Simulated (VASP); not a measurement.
# PbS (Fm-3m) in VASP: further runs

PbS is run at these levels: B3LYP, PBE0; tasks: single point.

Program: VASP 6.6.1. These are calculated values, not measurements. Logs are shortened: lines on timing, memory, paths and dates and some standing lists are left out, and cuts for length are marked.

**1. The cell of the first run**

It takes space group Fm-3m (No. 225, cubic). The conventional cell has a = 6.010 Å, b = 6.010 Å, c = 6.010 Å, α = 90.00°, β = 90.00°, γ = 90.00°. Within 4.0 Å of Pb (site symmetry m-3m) lie 6 S at 3.00 Å. Within 4.0 Å of S (site symmetry m-3m) lie 6 Pb at 3.00 Å.

**2. Single point, B3LYP**

Input file POSCAR:

```
PbS
1.0
    0.0000000000      3.0047775019      3.0047775019
    3.0047775019      0.0000000000      3.0047775019
    3.0047775019      3.0047775019      0.0000000000
Pb S
1 1
Direct
    0.0000000000      0.0000000000      0.0000000000
    0.5000000000      0.5000000000      0.5000000000
```

Input file INCAR.step1:

```
ALGO = Normal
EDIFF = 1E-5
ENCUT = 520
GGA = PE
ISIF = 2
ISMEAR = -1
LASPH = True
LCHARG = False
LREAL = False
LWAVE = True
NBANDS = 17
NELM = 60
PREC = Accurate
SIGMA = 0.05
```

Input file INCAR.step2:

```
AEXX = 0.2
AGGAC = 0.81
AGGAX = 0.72
ALDAC = 0.19
ALGO = Normal
EDIFF = 1E-6
ENCUT = 520
GGA = B3
ISIF = 2
ISMEAR = -1
ISTART = 1
LASPH = True
LCHARG = False
LHFCALC = True
LREAL = False
LWAVE = False
NBANDS = 17
NELM = 60
PREC = Accurate
PRECFOCK = Normal
SIGMA = 0.05
```

Input file KPOINTS:

```
k-points
0
Gamma
  4 4 4
```

Potentials or basis: VASP PAW PBE potentials, release 64 (Pb_d, S).

Command:

```sh
$ cat potpaw_PBE.64/Pb_d/POTCAR potpaw_PBE.64/S/POTCAR > POTCAR
$ cp INCAR.step1 INCAR
$ mpirun -np 1 vasp_std > vasp.out
$ cp INCAR.step2 INCAR
$ mpirun -np 1 vasp_std > vasp.out
```

OUTCAR:

```text
AEXX = 0.2
   EDIFF = 1E-6
   ENCUT = 520
   GGA = B3
   ISIF = 2
   ISMEAR = -1
   ISTART = 1
   LASPH = True
   LHFCALC = True
   LREAL = False
   NELM = 60
   PREC = Accurate
   PRECFOCK = Normal

 ion  position               nearest neighbor table
   1  0.000  0.000  0.000-   2 3.00   2 3.00   2 3.00   2 3.00   2 3.00   2 3.00
   2  0.500  0.500  0.500-   1 3.00   1 3.00   1 3.00   1 3.00   1 3.00   1 3.00

  LATTYP: Found a face centered cubic cell.
 ALAT       =     6.0095550038

  Lattice vectors:

 A1 = (   0.0000000000,   3.0047775019,   3.0047775019)
 A2 = (   3.0047775019,   0.0000000000,   3.0047775019)
 A3 = (   3.0047775019,   3.0047775019,   0.0000000000)

Analysis of symmetry for initial positions (statically):
=====================================================================
 Subroutine PRICEL returns:
 Original cell was already a primitive cell.

 Routine SETGRP: Setting up the symmetry group for a
 face centered cubic supercell.

 Subroutine GETGRP returns: Found 48 space group operations
 (whereof 48 operations were pure point group operations)
 out of a pool of 48 trial point group operations.

The static configuration has the point symmetry O_h .

Analysis of symmetry for dynamics (positions and initial velocities):
=====================================================================
 Subroutine PRICEL returns:
 Original cell was already a primitive cell.

 Routine SETGRP: Setting up the symmetry group for a
 face centered cubic supercell.

 Subroutine GETGRP returns: Found 48 space group operations
 (whereof 48 operations were pure point group operations)
 out of a pool of 48 trial point group operations.

The dynamic configuration has the point symmetry O_h .

 Subroutine INISYM returns: Found 48 space group operations
 (whereof 48 operations are pure point group operations),
 and found     1 'primitive' translations

----------------------------------------------------------------------------------------

                                     Primitive cell

  volume of cell :      54.2584

  direct lattice vectors                    reciprocal lattice vectors
     0.000000000  3.004777502  3.004777502    -0.166401672  0.166401672  0.166401672
     3.004777502  0.000000000  3.004777502     0.166401672 -0.166401672  0.166401672
     3.004777502  3.004777502  0.000000000     0.166401672  0.166401672 -0.166401672

  length of vectors
     4.249397095  4.249397095  4.249397095     0.288216150  0.288216150  0.288216150

  position of ions in fractional coordinates (direct lattice)
     0.000000000  0.000000000  0.000000000
     0.500000000  0.500000000  0.500000000

  ion indices of the primitive-cell ions
   primitive index   ion index
                 1           1
                 2           2

----------------------------------------------------------------------------------------

 KPOINTS: k-points

Automatic generation of k-mesh.
 Grid dimensions read from file:
 generate k-points for:    4    4    4

 Generating k-lattice:

  Cartesian coordinates                     Fractional coordinates (reciprocal lattice)
    -0.041600418  0.041600418  0.041600418     0.250000000  0.000000000  0.000000000
     0.041600418 -0.041600418  0.041600418     0.000000000  0.250000000  0.000000000
     0.041600418  0.041600418 -0.041600418     0.000000000  0.000000000  0.250000000

  Length of vectors
     0.072054038  0.072054038  0.072054038

  Shift w.r.t. Gamma in fractional coordinates (k-lattice)
     0.000000000  0.000000000  0.000000000

 Subroutine IBZKPT returns following result:
 ===========================================

 Found      8 irreducible k-points:

 Following reciprocal coordinates:
            Coordinates               Weight
  0.000000  0.000000  0.000000      1.000000
  0.250000  0.000000  0.000000      8.000000
  0.500000  0.000000  0.000000      4.000000
  0.250000  0.250000  0.000000      6.000000
  0.500000  0.250000  0.000000     24.000000
 -0.250000  0.250000  0.000000     12.000000
  0.500000  0.500000  0.000000      3.000000
 -0.250000  0.500000  0.250000      6.000000
   k-points           NKPTS =      8   k-points in BZ     NKDIM =     64   number of bands    NBANDS=     17
   number of dos      NEDOS =    301   number of ions     NIONS =      2
   total plane-waves  NPLWV =  32768
   dimension x,y,z NGX =    32 NGY =   32 NGZ =   32
   dimension x,y,z NGXF=    64 NGYF=   64 NGZF=   64
   ions per type =               1   1
   NGX,Y,Z   is equivalent  to a cutoff of  12.52, 12.52, 12.52 a.u.
   NGXF,Y,Z  is equivalent  to a cutoff of  25.04, 25.04, 25.04 a.u.
 SYSTEM =  unknown system
   PREC   = accura    normal or accurate (medium, high low for compatibility)
   ISTART =      1    job   : 0-new  1-cont  2-samecut
   ICHARG =      0    charge: 1-file 2-atom 10-const
   ISPIN  =      1    spin polarized calculation?
   LNONCOLLINEAR =      F non collinear calculations
   LSORBIT =      F    spin-orbit coupling
   LASPH  =      T    aspherical Exc in radial PAW
   ENCUT  =  520.0 eV  38.22 Ry    6.18 a.u.   7.90  7.90  7.90*2*pi/ulx,y,z
   NELM   =     60;   NELMIN=  2; NELMDL=  0     # of ELM steps
   EDIFF  = 0.1E-05   stopping-criterion for ELM
   LREAL  =      F    real-space projection
   EDIFFG = 0.1E-04   stopping-criterion for IOM
   NSW    =      0    number of steps for IOM
   IBRION =     -1    ionic relax: 0-MD 1-quasi-New 2-CG
   NFREE  =      0    steps in history (QN), initial steepest desc. (CG)
   ISIF   =      2    stress and relaxation
   ISYM   =      3    0-nonsym 1-usesym 2-fastsym
   POTIM  = 0.5000    time-step for ionic-motion
   TEBEG  =    0.0;   TEEND  =   0.0 temperature during run
   PSTRESS=    0.0 pullay stress
   NELECT =      20.0000    total number of electrons
   NUPDOWN=      -1.0000    fix difference up-down
   EMIN   =  10.00;   EMAX   =-10.00  energy-range for DOS
   EFERMI =   0.00;   METHOD = LEGACY
   ISMEAR =    -1;   SIGMA  =   0.05  broadening in eV -4-tet -1-fermi 0-gaus
   EFERMI_NEDOS =   21; number of points for ismear=-14 and -15
   IALGO  =     38    algorithm
   IMIX   =      1    mixing-type and parameters
     AMIX     =   0.40;   BMIX     =  1.00
     AMIX_MAG =   1.60;   BMIX_MAG =  1.00
  volume/ion in A,a.u.               =      27.13       183.08
  Fermi-wavevector in a.u.,A,eV,Ry     =   1.173805  2.218169 18.746345  1.377817
  Thomas-Fermi vector in A             =   2.310212
   LORBIT       =      0    0 simple, 1 ext, 2 COOP (PROOUT), +10 PAW based schemes
   GGA     = B3    functional components
   LHFCALC =     T    Hartree Fock is set to
   PRECFOCK=normal    Normal, Fast or Accurate (Low or Medium for compatibility)
   ENCUT4O =  -1.0   cutoff for four orbital integrals eV
   NKREDX  =     1    reduce k-point grid by
   NKREDY  =     1    reduce k-point grid by
   NKREDZ  =     1    reduce k-point grid by
   AEXX    =    0.2000 exact exchange contribution
   HFSCREEN=    0.0000 screening length (either q_TF or 0.3 A-1)
   HFSCREENC=   0.0000 screening length for correlation (either q_TF or 0.3 A-1)
   ENCUTFOCK=  -1.0 apply spherical cutoff to Coloumb kernel
   IVDW    =     0    specifies the selected vdW correction
   LEPSILON=     F    determine dielectric tensor
   LRPA    =     F    only Hartree local field effects (RPA)
 non-spin polarized calculation
  energy-cutoff  :      520.00
  volume of cell :       54.26
 maximum number of plane-waves:      1476
  NGX = 24; NGY = 24; NGZ = 24

 number of electron      20.0000003 magnetization

 Free energy of the ion-electron system (eV)
  ---------------------------------------------------
  ext. energy  EPLUGINS =         0.00000000
  ---------------------------------------------------
  free energy    TOTEN  =       -10.01946493 eV

  energy without entropy =      -10.01946487  energy(sigma->0) =      -10.01946490

 E-fermi :   5.7112     XC(G=0):  -7.5585

 val. band max:        4.9516168449   @ k =   0.5000   0.0000   0.0000
 cond. band min:       6.4707075225   @ k =   0.5000   0.0000   0.0000
 fundamental gap:      1.5190906775
 Fermi energy:         5.7112085886

 k-point     1 :       0.0000    0.0000    0.0000
  band No.  band energies     occupation
      1     -13.2312      2.00000
      2     -13.2312      2.00000
      3     -13.2312      2.00000
      4     -13.2273      2.00000
      5     -13.2273      2.00000
      6      -9.4868      2.00000
[... 9 lines left out ...]
     16      13.1730      0.00000
     17      15.2681      0.00000

 k-point     2 :       0.2500    0.0000    0.0000
  band No.  band energies     occupation
      1     -13.2427      2.00000
      2     -13.2427      2.00000
      3     -13.2293      2.00000
      4     -13.2112      2.00000
      5     -13.2112      2.00000
      6      -8.9895      2.00000
[... 9 lines left out ...]
     16      14.4139      0.00000
     17      18.3013      0.00000

 k-point     3 :       0.5000    0.0000    0.0000
  band No.  band energies     occupation
      1     -13.2573      2.00000
      2     -13.2573      2.00000
      3     -13.2284      2.00000
      4     -13.1920      2.00000
      5     -13.1920      2.00000
      6      -8.2804      2.00000
[... 9 lines left out ...]
     16      16.6877      0.00000
     17      16.9592      0.00000

 k-point     4 :       0.2500    0.2500    0.0000
  band No.  band energies     occupation
      1     -13.2803      2.00000
      2     -13.2417      2.00000
      3     -13.2164      2.00000
      4     -13.2061      2.00000
      5     -13.2061      2.00000
      6      -8.8074      2.00000
[... 9 lines left out ...]
     16      16.4181      0.00000
     17      16.4896      0.00000

 k-point     5 :       0.5000    0.2500    0.0000
  band No.  band energies     occupation
      1     -13.3073      2.00000
      2     -13.2323      2.00000
      3     -13.2297      2.00000
      4     -13.1984      2.00000
      5     -13.1877      2.00000
      6      -8.0958      2.00000
[... 9 lines left out ...]
     16      17.3206      0.00000
     17      17.9450      0.00000

 k-point     6 :      -0.2500    0.2500    0.0000
  band No.  band energies     occupation
      1     -13.2702      2.00000
      2     -13.2449      2.00000
      3     -13.2190      2.00000
      4     -13.2055      2.00000
      5     -13.2040      2.00000
      6      -8.3423      2.00000
[... 9 lines left out ...]
     16      16.3044      0.00000
     17      17.1866      0.00000

 k-point     7 :       0.5000    0.5000    0.0000
  band No.  band energies     occupation
      1     -13.3640      2.00000
      2     -13.2524      2.00000
      3     -13.2055      2.00000
      4     -13.1796      2.00000
      5     -13.1796      2.00000
      6      -7.8798      2.00000
[... 9 lines left out ...]
     16      18.7049      0.00000
     17      18.8781      0.00000

 k-point     8 :      -0.2500    0.5000    0.2500
  band No.  band energies     occupation
      1     -13.3249      2.00000
      2     -13.2286      2.00000
      3     -13.2170      2.00000
      4     -13.2170      2.00000
      5     -13.1796      2.00000
      6      -7.8417      2.00000
[... 9 lines left out ...]
     16      18.4362      0.00000
     17      18.8748      0.00000

------------------------ aborting loop because EDIFF is reached ----------------------------------------

  FORCE on cell =-STRESS in cart. coord.  units (eV):
  Direction    XX          YY          ZZ          XY          YZ          ZX
  --------------------------------------------------------------------------------------
  -------------------------------------------------------------------------------------
  Total        0.6535428      0.6535428      0.6535428      0.0000000      0.0000000      0.0000000
  in kB       19.2982386     19.2982386     19.2982386      0.0000000      0.0000000      0.0000000
  external PRESSURE =      19.2982386 kB  Pullay stress =       0.0000000 kB

 VOLUME and BASIS-vectors are now :
 -----------------------------------------------------------------------------
  energy-cutoff  :      520.00
  volume of cell :       54.26
      direct lattice vectors                 reciprocal lattice vectors
     0.000000000  3.004777502  3.004777502    -0.166401672  0.166401672  0.166401672
     3.004777502  0.000000000  3.004777502     0.166401672 -0.166401672  0.166401672
     3.004777502  3.004777502  0.000000000     0.166401672  0.166401672 -0.166401672

 POSITION                                       TOTAL-FORCE (eV/Angst)
 -----------------------------------------------------------------------------------
      0.00000      0.00000      0.00000         0.000000      0.000000      0.000000
      3.00478      3.00478      3.00478        -0.000000     -0.000000      0.000000
 -----------------------------------------------------------------------------------
    total drift:                               -0.000000      0.000000      0.000000

  FREE ENERGIE OF THE ION-ELECTRON SYSTEM (eV)
  ---------------------------------------------------
  free  energy   TOTEN  =       -10.0194649251 eV

  energy  without entropy=      -10.0194648740  energy(sigma->0) =      -10.01946490
```

Wall time 9.2 min (1 thread of Intel Xeon Platinum 8375C at 2.90GHz (Ice Lake), shared host); peak memory 0.19 GiB.

What came out:

| Quantity | Value |
| --- | --- |
| Free energy | -10.0195 eV |
| Pressure | 1.9 GPa |
| Band gap on the k mesh | 1.52 eV |

Caveat: the k points lie up to 0.45 Å⁻¹ apart; the PAW data sets were made with another functional, which shifts forces and pressure a little; spin-orbit coupling is left out, which moves the levels of the heavy elements. A k mesh can miss the band edges.

(Continued in part 2 of 2.)
